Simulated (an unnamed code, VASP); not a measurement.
**GaAs: VASP beside the unnamed code**

```
Ga As
1.0
     4.21433    0.00000    0.00000
     0.00000    5.95996    0.00000
     0.00000    0.00000    4.00218
Ga As
2 2
Direct
  0.00000 0.00264 0.99999
  0.50000 0.50264 0.49999
  0.50000 0.24736 0.99999
  0.00000 0.74736 0.49999
```

Alike in both runs: task single point; functional PBE; k mesh 8 × 6 × 10; occupations gaussian, width 0.01 eV; no spin polarisation.

|  | VASP | unnamed code |
| --- | --- | --- |
| version | VASP 6.6.1 | unnamed code |
| potentials or method | VASP PAW PBE potentials, release 64 (Ga_d, As) | scalar-relativistic, plane waves, PAW |
| plane-wave cutoff (eV) | 500 | 420 |
| valence electrons in the cell | 36 | 56 |

|  | VASP | unnamed code | unnamed code less VASP |
| --- | --- | --- | --- |
| gap on the k mesh at the Fermi level (eV) | 0.05 | 0.05 | 0.000 |
| least direct gap on the mesh (eV) | 0.27 | 0.27 | -0.001 |
| pressure (GPa) | -2.9 | -3.0 | -0.09 |

With one functional, cell and mesh, what is left measures potentials, basis and numerics. VASP's potentials hold 36 valence electrons a cell and the unnamed code's 56, so a difference there can come from the potentials and not from the codes.

Run times:

- unnamed code: 20 s of wall time on 2 threads of an AMD EPYC 7R13 (Zen 3), started by `dft run input.yaml --threads 2 --pin off --max-ram 32768MiB --backend cpu --events-out ev --progress --plain --runs-dir out`.

Each time is that of a single run on a shared host, so it is rough. A run may also have computed things that aren't shown. The unnamed code was a development build. These times show the scale of the cost.
